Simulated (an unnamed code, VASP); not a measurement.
**Two plane-wave programs on CuW**

```
Cu W
1.0
     2.67156    0.00000    0.00000
     0.00000    2.67156    0.00000
     0.00000    0.00000    3.93739
Cu W
1 1
Direct
  0.50000 0.50000 0.50000
  0.00000 0.00000 0.00000
```

Alike in both runs: task relaxation of cell and atoms; functional PBE; k mesh 20 × 20 × 14; occupations gaussian, width 0.1 eV; no spin polarisation.

|  | VASP | unnamed code |
| --- | --- | --- |
| version | VASP 6.6.1 | unnamed code |
| potentials or method | VASP PAW PBE potentials, release 64 (Cu, W_sv), cutoff 600 eV | scalar-relativistic, plane waves, PAW |
| valence electrons in the cell | 25 | 33 |

The unnamed code gave:

```
gap on the k mesh at the Fermi level, each at its own relaxed structure (eV)  : none
relaxed volume (Å³/atom)                                                      : 14.07
relaxed length of the cell vector where the two differ most in proportion (Å) : 4.009
```

Question: What did VASP give for the same quantities?

Answer: gap on the k mesh at the Fermi level, each at its own relaxed structure (eV): none; relaxed volume (Å³/atom): 14.12; relaxed length of the cell vector where the two differ most in proportion (Å): 4.016.

A gap of «none» marks a metal or a gap that the smearing closes. VASP's potentials hold 25 valence electrons a cell and the unnamed code's 33, so a difference there can come from the potentials and not from the codes.

Spin-orbit coupling is off throughout.

Run times:

- unnamed code: 5.0 min of wall time on 1 thread (processor not recorded), started by `dft run input.yaml --threads 1 --pin off --max-ram 2560MiB --backend cpu --events-out ev --progress --plain --runs-dir out`.

Each time is that of a single run on a host shared with other jobs, which can slow it. The unnamed code's time covers its whole relaxation, of 7 steps. The unnamed code was a development build. These times show the scale of the cost.
